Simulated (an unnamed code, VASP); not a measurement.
## GdN in VASP and in the unnamed code

Contents of POSCAR:

```
GdN
1.0
    0.0000000000      2.4995000000      2.4995000000
    2.4995000000      0.0000000000      2.4995000000
    2.4995000000      2.4995000000      0.0000000000
Gd N
1 1
Direct
    0.0000000000      0.0000000000      0.0000000000
    0.5000000000      0.5000000000      0.5000000000
```

Contents of INCAR.step1:

```
ALGO = Normal ; EDIFF = 1E-5
ENCUT = 800 ; GGA = PE
GGA_COMPAT = False ; ISMEAR = 0
ISPIN = 2 ; LASPH = True
LCHARG = False ; LMAXMIX = 6
LREAL = False ; LWAVE = True
MAGMOM = 7.62 0 ; NBANDS = 22
NELM = 200 ; PREC = Accurate
SIGMA = 0.05
```

File INCAR.step2:

```
ALGO = Normal ; EDIFF = 1E-8
ENCUT = 800 ; GGA_COMPAT = False
ISIF = 2 ; ISMEAR = 0
ISPIN = 2 ; ISTART = 1
LASPH = True ; LCHARG = False
LEFG = True ; LMAXMIX = 6
LMIXTAU = True ; LORBIT = 11
LREAL = False ; LWAVE = False
MAGMOM = 7.62 0 ; METAGGA = R2SCAN
NBANDS = 22 ; NELM = 200
PREC = Accurate ; SIGMA = 0.05
```

The input KPOINTS:

```
k-points
0
Gamma
  12 12 12
```

Input for the unnamed code:

```yaml
crystal:
  lattice:
    - [0.0, 2.4995, 2.4995]
    - [2.4995, 0.0, 2.4995]
    - [2.4995, 2.4995, 0.0]
  atoms:
    - { symbol: Gd, position: [0.0, 0.0, 0.0], spin: 7.62 }
    - { symbol: "N", position: [0.5, 0.5, 0.5] }
basis:
  ecutwfc: 500
  ecutrho_ratio: 4
kpoints:
  mp_grid: { grid: [12, 12, 12] }
hamiltonian:
  xc: r2scan
scf:
  occupations: { method: gaussian, width: 0.05 }
output:
  forces: true
  stress: true
  eigenvalues: true
  populations: true
  hubbard: { sites: [{ species: Gd, l: f }] }
  efg:
    contact_densities: true
    quadrupole_moments_barn: { Gd: 1.27, "N": 0.02044 }
magnetization:
  spin_polarized: true
```

Alike in both runs: task electric field gradients; functional r2SCAN; k mesh 12 × 12 × 12; occupations gaussian, width 0.05 eV; collinear spin.

|  | VASP | unnamed code |
| --- | --- | --- |
| version | VASP 6.6.1 | unnamed code |
| potentials or method | VASP PAW PBE potentials, release 64 (Gd, N) | scalar-relativistic, plane waves, PAW |
| plane-wave cutoff (eV) | 800 | 500 |
| valence electrons in the cell | 23 | 23 |

VASP gave:

- gap on the k mesh at the Fermi level (eV): none
- pressure (GPa): -2.2
- net moment per atom (μB): 3.50
- size of the moment on the site where the two differ most (μB): 6.79

**Question.** Which values does the unnamed code return?

**Answer.** gap on the k mesh at the Fermi level (eV): none; pressure (GPa): -2.3; net moment per atom (μB): 3.50; size of the moment on the site where the two differ most (μB): 6.93.

VASP's potentials were made for PBE, not for r2SCAN. Site moments also hang on the region over which each program counts them. A gap of «none» marks a metal or a gap that the smearing closes. The unnamed code's warnings: stability check not made.

Neither program's run includes spin-orbit coupling.

Time and hardware:

|  | VASP | unnamed code |
| --- | --- | --- |
| wall time | not given | 7.6 s |
| run on | 1 core | 4 threads |
| processor | virtual AMD Turin | AMD EPYC 7R43 (Zen 3) |
| launch command | `mpirun -np 1 vasp_std > vasp.out` | `dft run input.yaml --threads 4 --pin off --max-ram 10240MiB --backend cpu --events-out ev --progress --plain --runs-dir out` |

Each time is that of a single run on a host shared with other jobs, which can slow it. A run may also have computed things that aren't shown. The unnamed code was a development build. These times show the scale of the cost.
